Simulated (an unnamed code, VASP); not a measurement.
Si in VASP and in the unnamed code

Contents of INCAR:

```
  PREC = Accurate
  ENCUT = 450
  EDIFF = 1E-7
  ISMEAR = 0
  SIGMA = 0.02
  LREAL = F
  LASPH = T
  NELM = 120
  ALGO = Normal
  ISIF = 2
  LWAVE = F
  LCHARG = F
  GGA = CA
  IBRION = 2
  NSW = 60
  EDIFFG = -0.002
  GGA_COMPAT = F
  NELMIN = 4
```

KPOINTS

```
regular mesh
0
Gamma
  9 9 6
```

The input POSCAR:

```
Si
1.0
    3.7963356680      0.0000000000      0.0000000000
   -1.8981678340      3.2877231297      0.0000000000
    0.0000000000      0.0000000000      6.3827331728
Si
4
Direct
    0.3333333333      0.6666666667      0.0011666588
    0.6666666667      0.3333333333      0.5011666588
    0.3333333333      0.6666666667      0.3728333412
    0.6666666667      0.3333333333      0.8728333412
```

Input for the unnamed code:

```yaml
crystal:
  lattice:
    - [3.796335668, 0.0, 0.0]
    - [-1.898167834, 3.2877231297, 0.0]
    - [0.0, 0.0, 6.3827331728]
  atoms:
    - { symbol: Si, position: [0.3333333333, 0.6666666667, 0.0011666588] }
    - { symbol: Si, position: [0.6666666667, 0.3333333333, 0.5011666588] }
    - { symbol: Si, position: [0.3333333333, 0.6666666667, 0.3728333412] }
    - { symbol: Si, position: [0.6666666667, 0.3333333333, 0.8728333412] }
basis:
  ecutwfc: 420
kpoints:
  mp_grid: { grid: [9, 9, 6] }
hamiltonian:
  xc: lda
  pseudopotentials: { kind: paw, paw: { folder: soft_1 } }
scf:
  occupations: { method: gaussian, width: 0.02 }
output:
  forces: true
  stress: true
  eigenvalues: true
  write_density: true
  write_potential: true
  elf: true
  volumetric_format: npy
relax:
  adjacent_minimum: "off"
  f_tol: 0.002
  max_steps: 40
```

Change from the starting cell: strained cell.

Alike in both runs: task relaxation of the atoms; functional LDA; k mesh 9 × 9 × 6; occupations gaussian, width 0.02 eV; no spin polarisation.

|  | VASP | unnamed code |
| --- | --- | --- |
| version | VASP 6.6.1 | unnamed code |
| potentials or method | VASP PAW LDA potentials, release 64 (Si), cutoff 450 eV | scalar-relativistic, plane waves, PAW |
| valence electrons in the cell | 16 | 16 |

```csv
,VASP,unnamed code,unnamed code less VASP
"gap on the k mesh at the Fermi level, each at its own relaxed structure (eV)",0.38,0.38,+0.004
```

LDA's correlation is that of Perdew and Zunger in VASP and of Perdew and Wang (1992) in the unnamed code. The unnamed code's warnings: stress scf threshold loose.

Run times:

- unnamed code: 2.2 s of wall time on 4 threads of an Arm Neoverse V2, started by `dft run input.yaml --threads 4 --pin off --max-ram 10240MiB --backend cpu --events-out ev --progress --plain --runs-dir out`.

Each run was timed once on a host shared with other jobs, which can slow it. The unnamed code's time covers its whole relaxation, of 3 steps. The unnamed code was a development build.
